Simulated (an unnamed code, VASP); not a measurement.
## One calculation of WSe2, two programs

```
CELL_PARAMETERS angstrom
3.28549 0.00000 0.00000
-1.64275 2.84532 0.00000
0.00000 0.00000 24.23865
ATOMIC_POSITIONS crystal
Se 0.33333 0.66667 0.18565
Se 0.33333 0.66667 0.32466
Se 0.33333 0.66667 0.47360
Se 0.33333 0.66667 0.61260
W 0.66667 0.33333 0.25516
W 0.00000 0.00000 0.54310
```

Alike in both runs: task single point; functional PBE; dispersion D3(BJ); k mesh 9 × 9 × 1; occupations gaussian, width 0.05 eV; no spin polarisation.

|  | VASP | unnamed code |
| --- | --- | --- |
| version | VASP 6.6.1 | unnamed code |
| potentials or method | VASP PAW PBE potentials, release 64 (Se, W_sv) | scalar-relativistic, plane waves, PAW |
| plane-wave cutoff (eV) | 520 | 420 |
| valence electrons in the cell | 52 | 92 |

```csv
,VASP,unnamed code,unnamed code less VASP
gap on the k mesh at the Fermi level (eV),1.57,1.56,-0.001
least direct gap on the mesh (eV),1.67,1.68,+0.004
rms of the force components (eV/Å),0.016,0.009,-0.0071
```

VASP's potentials hold 52 valence electrons a cell and the unnamed code's 92, so a difference there can come from the potentials and not from the codes.

Spin-orbit coupling is off throughout.

Cost of the runs:

- unnamed code: 21 s of wall time on 2 threads of an Arm Neoverse N1, started by `dft run input.yaml --threads 2 --pin off --max-ram 6144MiB --backend cpu --events-out ev --progress --plain --runs-dir out`.

Each time is that of a single run on a shared host, so it is rough. A run may also have computed things that aren't shown. The unnamed code was a development build. These times show the scale of the cost.
